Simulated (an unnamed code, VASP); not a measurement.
ZnO in VASP and in the unnamed code

File INCAR:

```
  ALGO = Normal
  EDIFF = 1E-6
  ENCUT = 1340
  GGA = PS
  GGA_COMPAT = False
  ISIF = 2
  ISMEAR = 0
  LASPH = True
  LCHARG = False
  LREAL = False
  LWAVE = False
  NBANDS = 26
  NELM = 120
  PREC = Accurate
  SIGMA = 0.05
```

File KPOINTS:

```
k-points
0
Gamma
  9 9 6
```

The input POSCAR:

```
ZnO
1.0
    3.3219642457      0.0000000000      0.0000000000
   -1.6609821228      2.8769054272      0.0000000000
    0.0000000000      0.0000000000      4.9334491013
Zn O
2 2
Direct
    0.3333333333      0.6666666667      0.0015754469
    0.6666666667      0.3333333333      0.5015754469
    0.3333333333      0.6666666667      0.3805245531
    0.6666666667      0.3333333333      0.8805245531
```

Input for the unnamed code:

```yaml
crystal:
  lattice:
    - [3.3219642457, 0.0, 0.0]
    - [-1.6609821228, 2.8769054272, 0.0]
    - [0.0, 0.0, 4.9334491013]
  atoms:
    - { symbol: Zn, position: [0.3333333333, 0.6666666667, 0.0015754469] }
    - { symbol: Zn, position: [0.6666666667, 0.3333333333, 0.5015754469] }
    - { symbol: O, position: [0.3333333333, 0.6666666667, 0.3805245531] }
    - { symbol: O, position: [0.6666666667, 0.3333333333, 0.8805245531] }
basis:
  ecutwfc: 520.0
kpoints:
  mp_grid: { grid: [9, 9, 6] }
hamiltonian:
  xc: pbesol
  pseudopotentials: { kind: paw, paw: { folder: soft_1 } }
scf:
  occupations: { method: gaussian, width: 0.05 }
output:
  forces: true
  stress: true
  eigenvalues: true
```

Alike in both runs: task single point; functional PBEsol; k mesh 9 × 9 × 6; occupations gaussian, width 0.05 eV; no spin polarisation.

|  | VASP | unnamed code |
| --- | --- | --- |
| version | VASP 6.6.1 | unnamed code |
| potentials or method | VASP PAW PBE potentials, release 64 (Zn, O_h) | scalar-relativistic, plane waves, PAW |
| plane-wave cutoff (eV) | 1340 | 520 |
| valence electrons in the cell | 36 | 36 |

The unnamed code gave:

```
gap on the k mesh at the Fermi level (eV)                     : 0.73
least direct gap on the mesh (eV)                             : 0.73
pressure (GPa)                                                : 1.5
traceless stress, the component that is largest in VASP (GPa) : 13.89
rms of the force components (eV/Å)                            : 0.573
```

Question: What did VASP give for the same quantities?

Answer: gap on the k mesh at the Fermi level (eV): 0.71; least direct gap on the mesh (eV): 0.71; pressure (GPa): 2.2; traceless stress, the component that is largest in VASP (GPa): 14.28; rms of the force components (eV/Å): 0.596.

VASP's potentials were made for PBE, not for PBEsol, and the unnamed code warns of the same on its side. Atom by atom the forces differ by 0.024 eV/Å (rms over components).

Time and hardware:

|  | VASP | unnamed code |
| --- | --- | --- |
| wall time | not given | 16 s |
| run on | 1 core | 1 thread |
| processor | Intel Xeon Platinum 8375C (Ice Lake) | Arm Neoverse N1 |
| launch command | `mpirun -np 1 vasp_std > vasp.out` | `dft run input.yaml --threads 1 --pin off --max-ram 2048MiB --backend cpu --events-out ev --progress --plain --runs-dir out` |

Each time is that of a single run on a host shared with other jobs, which can slow it. A time includes anything else that the run computed. The unnamed code was a development build.
